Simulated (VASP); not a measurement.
Set up this calculation in VASP 6.6.1, as the native input.

```
Task                   : single point
Functional             : PBEsol
Potentials or basis    : VASP PAW PBE potentials, release 64 (As, In_d, H)
Cutoff                 : 520 eV
k mesh                 : 7 × 7 × 1
Occupations            : gaussian, width 0.1 eV
Spin                   : no spin polarisation
Dipole correction      : yes
Further INCAR settings : ALGO = Fast; EDIFF = 1e-06; NBANDS = 36
```

The structure of In3As3H lies in POSCAR:

```
In3As3H
1.0
    4.3044884334      0.0000000000      0.0000000000
    0.0000000000      4.3044884334      0.0000000000
    0.0000000000      0.0000000000     26.6093324020
As In H
3 3 1
Direct
    0.0000000000      0.5000000000      0.3194368003
    0.5000000000      0.0000000000      0.4338227201
    0.0000000000      0.5000000000      0.5480932604
    0.5000000000      0.5000000000      0.3766297602
    0.0000000000      0.0000000000      0.4900513377
    0.5000000000      0.5000000000      0.6035337115
    0.5000000000      1.0000000000      0.6244703110
```

These files were run (other wordings do the same):

INCAR

```
PREC = Accurate ; ENCUT = 520
EDIFF = 1E-6 ; ISMEAR = 0
SIGMA = 0.1 ; LREAL = F
LASPH = T ; NELM = 60
ALGO = Fast ; ISIF = 2
LWAVE = F ; LCHARG = F
LDIPOL = T ; IDIPOL = 3
DIPOL = 0.5 0.5 0.485 ; GGA = PS
NBANDS = 36
```

KPOINTS

```
regular mesh
0
Gamma
  7 7 1
```

Potentials or basis: VASP PAW PBE potentials, release 64 (As, In_d, H).

Run with:

```console
$ cat potpaw_PBE.64/As/POTCAR potpaw_PBE.64/In_d/POTCAR potpaw_PBE.64/H/POTCAR > POTCAR
$ mpirun -np 1 vasp_std > vasp.out
```

Results of the run:

```json
{
  "Largest force": "0.403 eV/Å",
  "Band gap on the k mesh": "zero (an odd number of electrons rules out a gap without spin polarisation)"
}
```

Caveat: the PAW data sets were made with another functional, which shifts forces and pressure a little; spin-orbit coupling is left out, which moves the levels of the heavy elements; an odd number of electrons without spin polarisation forces a metal; a magnetic or distorted state may lie lower.

Wall time 12 min on 1 thread of Oxide Virtual Turin-like Processor, with other jobs on the host, peak memory 0.59 GiB.
